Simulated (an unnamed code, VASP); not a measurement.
# NiSb: VASP beside the unnamed code

```
Sb Ni
1.0
     3.92800    0.00000    0.00000
    -1.96400    3.40175    0.00000
     0.00000    0.00000    5.12000
Sb Ni
2 2
Direct
  0.66667 0.33333 0.75000
  0.33333 0.66667 0.25000
  0.00000 0.00000 0.50000
  0.00000 0.00000 0.00000
```

Alike in both runs: functional r2SCAN; k mesh 8 × 8 × 5; occupations fermi-dirac, width 0.05 eV; collinear spin; Hubbard terms Ni d U = 6.0 eV.

```csv
,VASP,unnamed code
version,VASP 6.6.1,unnamed code
potentials or method,"VASP PAW PBE potentials, release 64 (Sb, Ni)",unnamed-code PAW
plane-wave cutoff (eV),520,500
valence electrons in the cell,30,66
task,single point,band structure
```

```tsv
	VASP	unnamed code	unnamed code less VASP
gap on the k mesh at the Fermi level (eV)	none	none	-
pressure (GPa)	-5.0	-0.9	+4.17
traceless stress, the component that is largest in VASP (GPa)	1.04	0.70	-0.341
net moment per atom (μB)	0.00	0.00	0.000
```

VASP's potentials were made for PBE, not for r2SCAN. The programs project onto different local orbitals, so the same U acts differently, and such runs can settle in different states. A gap of «none» marks a metal or a gap that the smearing closes. VASP's potentials hold 30 valence electrons a cell and the unnamed code's 66, so a difference there can come from the potentials and not from the codes.

Spin-orbit coupling is off throughout. Noted on the unnamed code's run: the magnetic or orbital state may not be the lowest.

Cost of the runs:

- unnamed code: 61 s of wall time on 2 threads of an Arm Neoverse V1, started by `dft run input.yaml --threads 2 --pin off --max-ram 5632MiB --backend cpu --events-out ev --progress --plain --runs-dir out`.

Each time is that of a single run on a shared host, so it is rough. A time includes anything else that the run computed. The unnamed code was a development build.
